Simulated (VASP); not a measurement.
Runs of VASP 6.6.1 on AlFe. The structure is cubic, space group Pm-3m (No. 221). The conventional cell has a = 2.910 Å, b = 2.910 Å, c = 2.910 Å, α = 90.00°, β = 90.00°, γ = 90.00°. Within 3.3 Å of Al (site symmetry m-3m) lie 8 Fe at 2.52 Å and 6 Al at 2.91 Å. Within 3.3 Å of Fe (site symmetry m-3m) lie 8 Al at 2.52 Å and 6 Fe at 2.91 Å. 

```tsv
k mesh	gap on the mesh (eV)	pressure (GPa)	moment (μB)
5 × 5 × 5	none	(b)	0.87
9 × 9 × 9	none	-10.8	0.67
6 × 6 × 6	none	-10.8	0.71
8 × 8 × 8	none	(a)	0.74
3 × 3 × 3	none	-9.1	1.00
```

Alike in all rows: task single point; level PBEsol; potentials or basis VASP PAW PBE potentials, release 64 (Al, Fe); spin collinear, ferromagnetic start; cell as given; cutoff (eV) 600; smearing fermi-dirac 0.1 eV.

Estimate the missing entries.

(a) -10.5; (b) -10.0.

Caveats: some runs use coarse meshes; the PAW data sets were made with another functional, which shifts forces and pressure a little; the cell stands under tension (at least some runs).

A gap of «none» marks levels without a gap at the run's occupations.

Cost: 5 timed runs behind this (PBEsol single point; inputs of 2 atoms) needed 6 to 21 s of wall time each (median 14 s), on one MPI rank of AMD EPYC 7R13 (Zen 3). Launch command: `mpirun -np 1 vasp_std > vasp.out`. The hosts were shared, so the times are rough.
